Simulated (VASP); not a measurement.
## ZnGe3: single point with PBE

Crystal: ZnGe3.

```xyz
4
Lattice="4.1940 0.0000 0.0000 0.0000 4.1940 0.0000 0.0000 0.0000 4.1940" Properties=species:S:1:pos:R:3 pbc="T T T"
Ge    2.0970    2.0970    0.0000
Ge    2.0970    0.0000    2.0970
Ge    0.0000    2.0970    2.0970
Zn    0.0000    0.0000    0.0000
```

```yaml
Program: VASP 6.6.1
Task: single point
Functional: PBE
Potentials_or_basis: VASP PAW PBE potentials, release 64 (Ge_d, Zn)
Cutoff: 520 eV
k_mesh: 6 × 6 × 6
Occupations: fermi-dirac, width 0.05 eV
Spin: no spin polarisation
Dipole_correction: no
Further_INCAR_settings: ALGO = Normal; EDIFF = 1e-07; NBANDS = 35
```

* Pressure: 1.2 GPa
* Band gap on the k mesh: zero (bands 27 and 28 overlap by 3.62 eV)

Levels at points of the mesh, in eV from the Fermi level:
```tsv
k point	band 24	band 25	band 26	band 27	band 28	band 29	band 30	band 31
(0.00, 0.00, 0.00)	-3.85	-3.85	-3.85	-1.54	2.72	2.72	2.72	4.32
(0.50, 0.00, 0.00)	-1.92	-1.92	-1.78	-1.03	-1.03	0.24	0.34	4.95
(0.50, 0.50, 0.00)	-6.15	-0.73	-0.09	0.23	0.23	0.44	0.44	2.35
(0.50, 0.50, 0.50)	-5.81	-4.90	-4.90	-4.90	-3.26	6.94	6.94	7.09
```

It took 28 s on 1 thread of AMD EPYC 7R13 Processor (Zen 3), on a shared host, peak memory 0.17 GiB.
